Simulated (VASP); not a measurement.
# BiB (I-4m2) in VASP: single point with HSE06

Aim: the single point of BiB with HSE06.

All numbers are computed with VASP 6.6.1; they aren't measurements. Logs are shortened: lines on timing, memory, paths and dates and some standing lists are left out, and cuts for length are marked.

### 1 The cell of the first run

The structure is tetragonal, space group I-4m2 (No. 119). The conventional cell has a = 3.882 Å, b = 3.882 Å, c = 5.210 Å, α = 90.00°, β = 90.00°, γ = 90.00°. Within 3.1 Å of B (site symmetry -4m2) lie 4 Bi at 2.34 Å. Bi (site symmetry -4m2) has 4 B at 2.34 Å within 3.1 Å.

### 2 Single point, HSE06 (uniaxial x strain -5.1%)

File POSCAR:

```
BiB
1.0
    0.0000000000      2.7448744688      2.7448744688
    2.6048858709      0.0000000000      2.7448744688
    2.6048858709      2.7448744688      0.0000000000
B Bi
1 1
Direct
    0.0000000000      0.0000000000      0.0000000000
    0.2500000000      0.2500000000      0.2500000000
```

File INCAR.step1:

```
SYSTEM = BiB
PREC     = Accurate       ! precision mode
ENCUT    = 520            ! plane-wave cutoff, eV
EDIFF    = 1E-5           ! SCF threshold, eV
ISMEAR   = -1             ! smearing method
SIGMA    = 0.02           ! smearing width, eV
LREAL    = .False.        ! projectors in reciprocal space
LASPH    = .True.         ! aspherical terms in the spheres
NELM     = 60             ! most SCF steps
ALGO     = Normal         ! electronic algorithm
ISIF     = 2              ! what is computed and relaxed
LWAVE    = .True.         ! write WAVECAR
LCHARG   = .False.        ! write CHGCAR
GGA      = PE             ! functional
NBANDS   = 16             ! bands
KPAR     = 2
```

File INCAR.step2:

```
SYSTEM = BiB
PREC     = Accurate       ! precision mode
ENCUT    = 520            ! plane-wave cutoff, eV
EDIFF    = 1E-7           ! SCF threshold, eV
ISMEAR   = -1             ! smearing method
SIGMA    = 0.02           ! smearing width, eV
LREAL    = .False.        ! projectors in reciprocal space
LASPH    = .True.         ! aspherical terms in the spheres
NELM     = 60             ! most SCF steps
ALGO     = Normal         ! electronic algorithm
ISIF     = 2              ! what is computed and relaxed
LWAVE    = .False.        ! write WAVECAR
LCHARG   = .False.        ! write CHGCAR
GGA      = PE             ! functional
LHFCALC  = .True.         ! exact exchange
HFSCREEN = 0.2079         ! screening, 1/A
PRECFOCK = Normal       
ISTART   = 1            
NBANDS   = 16             ! bands
KPAR     = 2
```

File KPOINTS:

```
regular mesh
0
Gamma
  6 6 6
  0 0 0
```

Potentials or basis: VASP PAW PBE potentials, release 64 (B, Bi_d).

Launch:

```sh
cat potpaw_PBE.64/B/POTCAR potpaw_PBE.64/Bi_d/POTCAR > POTCAR
cp INCAR.step1 INCAR
mpirun -np 2 vasp_std > vasp.out
cp INCAR.step2 INCAR
mpirun -np 2 vasp_std > vasp.out
```

OUTCAR:

```text
SYSTEM = BiB
   PREC = Accurate
   ENCUT = 520
   EDIFF = 1E-7
   ISMEAR = -1
   LREAL = .False.
   LASPH = .True.
   NELM = 60
   ISIF = 2
   GGA = PE
   LHFCALC = .True.
   HFSCREEN = 0.2079
   PRECFOCK = Normal
   ISTART = 1

 ion  position               nearest neighbor table
   1  0.000  0.000  0.000-   2 2.34   2 2.34   2 2.34   2 2.34
   2  0.250  0.250  0.250-   1 2.34   1 2.34   1 2.34   1 2.34

  LATTYP: Found a body centered tetragonal cell.
 ALAT       =     3.8818387008
 C/A-ratio  =     1.3420886707

  Lattice vectors:

 A1 = (  -2.6048858709,   0.0000000000,  -2.7448744688)
 A2 = (  -2.6048858709,   0.0000000000,   2.7448744688)
 A3 = (   2.6048858709,   2.7448744688,   0.0000000000)

Analysis of symmetry for initial positions (statically):
=====================================================================
 Subroutine PRICEL returns:
 Original cell was already a primitive cell.

 Routine SETGRP: Setting up the symmetry group for a
 body centered tetragonal supercell.

 Subroutine GETGRP returns: Found  8 space group operations
 (whereof  8 operations were pure point group operations)
 out of a pool of 16 trial point group operations.

The static configuration has the point symmetry D_2d.

Analysis of symmetry for dynamics (positions and initial velocities):
=====================================================================
 Subroutine PRICEL returns:
 Original cell was already a primitive cell.

 Routine SETGRP: Setting up the symmetry group for a
 body centered tetragonal supercell.

 Subroutine GETGRP returns: Found  8 space group operations
 (whereof  8 operations were pure point group operations)
 out of a pool of 16 trial point group operations.

The dynamic configuration has the point symmetry D_2d.

 Subroutine INISYM returns: Found  8 space group operations
 (whereof  8 operations are pure point group operations),
 and found     1 'primitive' translations

----------------------------------------------------------------------------------------

                                     Primitive cell

  volume of cell :      39.2522

  direct lattice vectors                    reciprocal lattice vectors
     0.000000000  2.744874469  2.744874469    -0.191946989  0.182157693  0.182157693
     2.604885871  0.000000000  2.744874469     0.191946989 -0.182157693  0.182157693
     2.604885871  2.744874469  0.000000000     0.191946989  0.182157693 -0.182157693

  length of vectors
     3.881838701  3.784146700  3.784146700     0.321257680  0.321257680  0.321257680

  position of ions in fractional coordinates (direct lattice)
     0.000000000  0.000000000  0.000000000
     0.250000000  0.250000000  0.250000000

  ion indices of the primitive-cell ions
   primitive index   ion index
                 1           1
                 2           2

----------------------------------------------------------------------------------------

 KPOINTS: regular mesh

Automatic generation of k-mesh.
 Grid dimensions read from file:
 generate k-points for:    6    6    6

 Generating k-lattice:

  Cartesian coordinates                     Fractional coordinates (reciprocal lattice)
    -0.031991165  0.030359615  0.030359615     0.166666667  0.000000000  0.000000000
     0.031991165 -0.030359615  0.030359615     0.000000000  0.166666667  0.000000000
     0.031991165  0.030359615 -0.030359615     0.000000000  0.000000000  0.166666667

  Length of vectors
     0.053542947  0.053542947  0.053542947

  Shift w.r.t. Gamma in fractional coordinates (k-lattice)
     0.000000000  0.000000000  0.000000000

 Subroutine IBZKPT returns following result:
 ===========================================

 Found     30 irreducible k-points:

 Following reciprocal coordinates:
            Coordinates               Weight
  0.000000  0.000000  0.000000      1.000000
  0.166667  0.000000  0.000000      8.000000
  0.333333  0.000000  0.000000      8.000000
  0.500000  0.000000  0.000000      4.000000
  0.166667  0.166667  0.000000      4.000000
  0.333333  0.166667  0.000000     16.000000
[... 16 lines left out ...]
 -0.333333  0.500000  0.166667      4.000000
  0.333333 -0.333333  0.166667      8.000000
 [... further k-points ...]
   k-points           NKPTS =     30   k-points in BZ     NKDIM =    216   number of bands    NBANDS=     16
   number of dos      NEDOS =    301   number of ions     NIONS =      2
   total plane-waves  NPLWV =  23520
   dimension x,y,z NGX =    30 NGY =   28 NGZ =   28
   dimension x,y,z NGXF=    60 NGYF=   56 NGZF=   56
   ions per type =               1   1
   NGX,Y,Z   is equivalent  to a cutoff of  12.85, 12.30, 12.30 a.u.
   NGXF,Y,Z  is equivalent  to a cutoff of  25.70, 24.60, 24.60 a.u.
 SYSTEM =  BiB
   PREC   = accura    normal or accurate (medium, high low for compatibility)
   ISTART =      1    job   : 0-new  1-cont  2-samecut
   ICHARG =      0    charge: 1-file 2-atom 10-const
   ISPIN  =      1    spin polarized calculation?
   LNONCOLLINEAR =      F non collinear calculations
   LSORBIT =      F    spin-orbit coupling
   LASPH  =      T    aspherical Exc in radial PAW
   ENCUT  =  520.0 eV  38.22 Ry    6.18 a.u.   7.22  7.04  7.04*2*pi/ulx,y,z
   NELM   =     60;   NELMIN=  2; NELMDL=  0     # of ELM steps
   EDIFF  = 0.1E-06   stopping-criterion for ELM
   LREAL  =      F    real-space projection
   EDIFFG = 0.1E-05   stopping-criterion for IOM
   NSW    =      0    number of steps for IOM
   IBRION =     -1    ionic relax: 0-MD 1-quasi-New 2-CG
   NFREE  =      0    steps in history (QN), initial steepest desc. (CG)
   ISIF   =      2    stress and relaxation
   ISYM   =      3    0-nonsym 1-usesym 2-fastsym
   POTIM  = 0.5000    time-step for ionic-motion
   TEBEG  =    0.0;   TEEND  =   0.0 temperature during run
   PSTRESS=    0.0 pullay stress
   NELECT =      18.0000    total number of electrons
   NUPDOWN=      -1.0000    fix difference up-down
   EMIN   =  10.00;   EMAX   =-10.00  energy-range for DOS
   EFERMI =   0.00;   METHOD = LEGACY
   ISMEAR =    -1;   SIGMA  =   0.02  broadening in eV -4-tet -1-fermi 0-gaus
   EFERMI_NEDOS =   21; number of points for ismear=-14 and -15
   IALGO  =     38    algorithm
   IMIX   =      1    mixing-type and parameters
     AMIX     =   0.40;   BMIX     =  1.00
     AMIX_MAG =   1.60;   BMIX_MAG =  1.00
  volume/ion in A,a.u.               =      19.63       132.44
  Fermi-wavevector in a.u.,A,eV,Ry     =   1.262441  2.385668 21.684386  1.593757
  Thomas-Fermi vector in A             =   2.395849
   LORBIT       =      0    0 simple, 1 ext, 2 COOP (PROOUT), +10 PAW based schemes
   GGA     = PE    functional components
   LHFCALC =     T    Hartree Fock is set to
   PRECFOCK=normal    Normal, Fast or Accurate (Low or Medium for compatibility)
   ENCUT4O =  -1.0   cutoff for four orbital integrals eV
   NKREDX  =     1    reduce k-point grid by
   NKREDY  =     1    reduce k-point grid by
   NKREDZ  =     1    reduce k-point grid by
   AEXX    =    0.2500 exact exchange contribution
   HFSCREEN=    0.2079 screening length (either q_TF or 0.3 A-1)
   HFSCREENC=   0.2079 screening length for correlation (either q_TF or 0.3 A-1)
   ENCUTFOCK=  -1.0 apply spherical cutoff to Coloumb kernel
   IVDW    =     0    specifies the selected vdW correction
   LEPSILON=     F    determine dielectric tensor
   LRPA    =     F    only Hartree local field effects (RPA)
 non-spin polarized calculation
  energy-cutoff  :      520.00
  volume of cell :       39.25
 maximum number of plane-waves:      1074
 NGX is ok and might be reduce to    30

 number of electron      18.0000000 magnetization

 Free energy of the ion-electron system (eV)
  ---------------------------------------------------
  ext. energy  EPLUGINS =         0.00000000
  ---------------------------------------------------
  free energy    TOTEN  =       -10.37945300 eV

  energy without entropy =      -10.37945299  energy(sigma->0) =      -10.37945300

 E-fermi :   8.0413     XC(G=0):  -8.5161

 val. band max:        7.7890740597   @ k =   0.0000   0.0000   0.0000
 cond. band min:       8.3073290510   @ k =   0.0000   0.3333   0.3333
 fundamental gap:      0.5182549912
 Fermi energy:         8.0412673666

 k-point     1 :       0.0000    0.0000    0.0000
  band No.  band energies     occupation
      1     -17.6954      2.00000
      2     -17.6954      2.00000
      3     -17.6668      2.00000
      4     -17.5734      2.00000
      5     -17.5715      2.00000
      6      -8.4850      2.00000
[... 8 lines left out ...]
     15      18.6686      0.00000
     16      18.6686      0.00000

 k-point     2 :       0.1667    0.0000    0.0000
  band No.  band energies     occupation
      1     -17.6889      2.00000
      2     -17.6820      2.00000
      3     -17.6596      2.00000
      4     -17.5743      2.00000
      5     -17.5684      2.00000
      6      -8.0663      2.00000
[... 8 lines left out ...]
     15      17.5791      0.00000
     16      18.0951      0.00000

 k-point     3 :       0.3333    0.0000    0.0000
  band No.  band energies     occupation
      1     -17.6829      2.00000
      2     -17.6649      2.00000
      3     -17.6476      2.00000
      4     -17.5675      2.00000
      5     -17.5524      2.00000
      6      -6.9143      2.00000
[... 8 lines left out ...]
     15      18.4539      0.00000
     16      18.4811      0.00000

 k-point     4 :       0.5000    0.0000    0.0000
  band No.  band energies     occupation
      1     -17.6817      2.00000
      2     -17.6614      2.00000
      3     -17.6453      2.00000
      4     -17.5590      2.00000
      5     -17.5392      2.00000
      6      -5.9426      2.00000
[... 8 lines left out ...]
     15      19.8530      0.00000
     16      20.2647      0.00000
[... 324 lines left out ...]
 k-point    22 :       0.3333    0.5000    0.1667
  band No.  band energies     occupation
      1     -17.7001      2.00000
      2     -17.6369      2.00000
      3     -17.6060      2.00000
      4     -17.5837      2.00000
      5     -17.5514      2.00000
      6      -5.9865      2.00000
[... 8 lines left out ...]
     15      20.3623      0.00000
     16      20.5496      0.00000

 k-point    23 :      -0.3333    0.5000    0.1667
  band No.  band energies     occupation
      1     -17.7078      2.00000
      2     -17.6127      2.00000
      3     -17.6085      2.00000
      4     -17.5712      2.00000
      5     -17.5477      2.00000
      6      -4.7428      2.00000
[... 8 lines left out ...]
     15      20.9436      0.00000
     16      22.4446      0.00000

 k-point    24 :       0.3333   -0.3333    0.1667
  band No.  band energies     occupation
      1     -17.6840      2.00000
      2     -17.6424      2.00000
      3     -17.5993      2.00000
      4     -17.5696      2.00000
      5     -17.5639      2.00000
      6      -5.1661      2.00000
[... 8 lines left out ...]
     15      19.7895      0.00000
     16      20.9854      0.00000

 [... further k-points ...]

------------------------ aborting loop because EDIFF is reached ----------------------------------------

  FORCE on cell =-STRESS in cart. coord.  units (eV):
  Direction    XX          YY          ZZ          XY          YZ          ZX
  --------------------------------------------------------------------------------------
  -------------------------------------------------------------------------------------
  Total        1.5299094      0.2503954      0.2503954      0.0000000      0.0000000     -0.0000000
  in kB       62.4471515     10.2205253     10.2205253      0.0000000      0.0000000     -0.0000000
  external PRESSURE =      27.6294007 kB  Pullay stress =       0.0000000 kB

 VOLUME and BASIS-vectors are now :
 -----------------------------------------------------------------------------
  energy-cutoff  :      520.00
  volume of cell :       39.25
      direct lattice vectors                 reciprocal lattice vectors
     0.000000000  2.744874469  2.744874469    -0.191946989  0.182157693  0.182157693
     2.604885871  0.000000000  2.744874469     0.191946989 -0.182157693  0.182157693
     2.604885871  2.744874469  0.000000000     0.191946989  0.182157693 -0.182157693

 POSITION                                       TOTAL-FORCE (eV/Angst)
 -----------------------------------------------------------------------------------
      0.00000      0.00000      0.00000        -0.000000      0.000000      0.000000
      1.30244      1.37244      1.37244         0.000000     -0.000000     -0.000000
 -----------------------------------------------------------------------------------
    total drift:                               -0.000002     -0.000001     -0.000001

  FREE ENERGIE OF THE ION-ELECTRON SYSTEM (eV)
  ---------------------------------------------------
  free  energy   TOTEN  =       -10.3794530045 eV

  energy  without entropy=      -10.3794529873  energy(sigma->0) =      -10.37945300
```

It took 1.9 h on 2 MPI ranks of AMD EPYC 7R43 (Zen 3), shared host; peak memory 0.25 GiB.

What came out:

```yaml
Free_energy: -10.3795 eV
Pressure: 2.8 GPa
Band_gap_on_the_k_mesh: 0.52 eV (least direct gap 1.05 eV)
```

Stress tensor (GPa, compression positive):
```
6.24 0.00 0.00
0.00 1.02 0.00
0.00 0.00 1.02
```

Caveat: the cell differs from its parent crystal (uniaxial x strain -5.1%); the stress differs along the axes, from 1 to 6 GPa; the structure was generated, so it needn't be the stable form of BiB; the PAW data sets were made with another functional, which shifts forces and pressure a little; spin-orbit coupling is left out, which moves the levels of the heavy elements.
